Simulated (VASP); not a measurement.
Crystal: RbTlS.

```
CELL_PARAMETERS angstrom
4.95271 0.00000 0.00000
-2.47635 4.28917 0.00000
0.00000 0.00000 5.05297
ATOMIC_POSITIONS crystal
Rb 0.00000 0.00000 0.00000
Tl 0.66667 0.33333 0.50000
S 0.33333 0.66667 0.50000
```

The cell was generated, and may not be a known phase.

| Quantity | Value |
| --- | --- |
| Program | VASP 6.6.1 |
| Task | relaxation of cell and atoms |
| Functional | PBE |
| Potentials or basis | VASP PAW PBE potentials, release 64 (Rb_sv, Tl_d, S) |
| Cutoff | 500 eV |
| k mesh | 3 × 3 × 3 |
| Occupations | gaussian, width 0.15 eV |
| Spin | no spin polarisation |

At the start: pressure 1.1 GPa; volume 35.78 Å³/atom.

Task: How do energy, volume and symmetry change on relaxing?

Result: Over 6 steps the energy falls by 21.0 meV/atom and the volume is 36.45 Å³/atom (+1.9 %); space group P-6m2 (No. 187, to 0.1 Å) before and after.

Step by step:
| step | energy change (eV) | largest force (eV/Å) | pressure (GPa) | volume (Å³) |
| --- | --- | --- | --- | --- |
| 1 | 0.0000 | 0.0000 | 1.14 | 107.34 |
| 2 | -0.0470 | 0.0000 | 0.11 | 111.31 |
| 3 | -0.0529 | 0.0000 | -0.38 | 113.51 |
| 4 | -0.0529 | 0.0000 | -0.34 | 113.36 |
| 5 | -0.0574 | 0.0000 | -0.27 | 112.19 |
| 6 | -0.0631 | 0.0000 | -0.05 | 109.36 |

Final structure:
```
Rb Tl S
1.0
     5.12249    0.00000    0.00000
    -2.56125    4.43621    0.00000
     0.00000    0.00000    4.81243
Rb Tl S
1 1 1
Direct
  0.00000 0.00000 0.00000
  0.66667 0.33333 0.50000
  0.33333 0.66667 0.50000
```

Caveat: the k points lie up to 0.47 Å⁻¹ apart in the final cell.

The PBE cell relaxation behind this (3 atoms in its input) took 80 s (wall time) on one MPI rank of Intel Xeon 8481C. Launch command: `mpirun -np 1 vasp_std > vasp.out`. The host was shared, so the time is rough.
